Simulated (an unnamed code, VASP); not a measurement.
## Cs3H: VASP beside the unnamed code

File INCAR:

```
ALGO = Normal
EDIFF = 1E-7
EDIFFG = -0.04
ENCUT = 600
GGA = PE
IBRION = 2
ISIF = 3
ISMEAR = 0
LASPH = T
LCHARG = F
LREAL = F
LWAVE = F
NELM = 80
NSW = 90
PREC = Accurate
SIGMA = 0.1
```

Contents of KPOINTS:

```
k-points
0
Gamma
  4 4 4
```

The input POSCAR:

```
Cs3H
1.0
    6.7567099300      0.0000000000      0.0000000000
    0.0000000000      6.7567099300      0.0000000000
    0.0000000000      0.0000000000      6.7567099300
Cs H
6 2
Direct
    0.2500000000      0.0000000000      0.5000000000
    0.5000000000      0.7500000000      0.0000000000
    0.7500000000      0.0000000000      0.5000000000
    0.5000000000      0.2500000000      0.0000000000
    0.0000000000      0.5000000000      0.7500000000
    0.0000000000      0.5000000000      0.2500000000
    0.0000000000      0.0000000000      0.0000000000
    0.5000000000      0.5000000000      0.5000000000
```

Input for the unnamed code:

```yaml
crystal:
  lattice:
    - [6.75670993, 0.0, 0.0]
    - [0.0, 6.75670993, 0.0]
    - [0.0, 0.0, 6.75670993]
  atoms:
    - { symbol: Cs, position: [0.25, 0.0, 0.5] }
    - { symbol: Cs, position: [0.5, 0.75, 0.0] }
    - { symbol: Cs, position: [0.75, 0.0, 0.5] }
    - { symbol: Cs, position: [0.5, 0.25, 0.0] }
    - { symbol: Cs, position: [0.0, 0.5, 0.75] }
    - { symbol: Cs, position: [0.0, 0.5, 0.25] }
    - { symbol: H, position: [0.0, 0.0, 0.0] }
    - { symbol: H, position: [0.5, 0.5, 0.5] }
basis:
  ecutwfc: 420
kpoints:
  mp_grid: { grid: [4, 4, 4] }
hamiltonian:
  xc: pbe
scf:
  occupations: { method: gaussian, width: 0.1 }
  lower_state_search: "off"
output:
  forces: true
  stress: true
  eigenvalues: true
relax:
  adjacent_minimum: "off"
  f_tol: 0.04
  max_steps: 70
  cell: { stress_tol: 0.4 }
```

Change from the starting cell: species swapped into the Ta3Sn type (Pm-3n, No. 223).

Alike in both runs: task relaxation of cell and atoms; functional PBE; k mesh 4 × 4 × 4; occupations gaussian, width 0.1 eV; no spin polarisation.

```csv
,VASP,unnamed code
version,VASP 6.6.1,unnamed code
potentials or method,"VASP PAW PBE potentials, release 64 (Cs_sv, H)","scalar-relativistic, plane waves, PAW"
plane-wave cutoff (eV),600,420
valence electrons in the cell,56,56
```

```tsv
	VASP	unnamed code	unnamed code less VASP
gap on the k mesh at the Fermi level, each at its own relaxed structure (eV)	none	none	-
relaxed volume (Å³/atom)	73.72	70.34	-3.383
relaxed length of the cell vector where the two differ most in proportion (Å)	8.386	8.256	-0.1303
```

A gap of «none» marks a metal or a gap that the smearing closes.

Neither program's run includes spin-orbit coupling. Noted on VASP's run: the volume moved by over 15 %.

How long it took:

|  | VASP | unnamed code |
| --- | --- | --- |
| wall time | not given | 53 s |
| run on | 1 core | 1 thread |
| processor | Intel Xeon 6975P-C (Granite Rapids) | Intel Xeon Platinum 8488C (Sapphire Rapids) |
| launch command | `mpirun -np 1 vasp_std > vasp.out` | `dft run input.yaml --threads 1 --pin off --max-ram 2048MiB --backend cpu --events-out ev --progress --plain --runs-dir out` |

Each time is that of a single run on a shared host, so it is rough. The unnamed code's time covers its whole relaxation, of 7 steps. The unnamed code was a development build. These times show the scale of the cost.
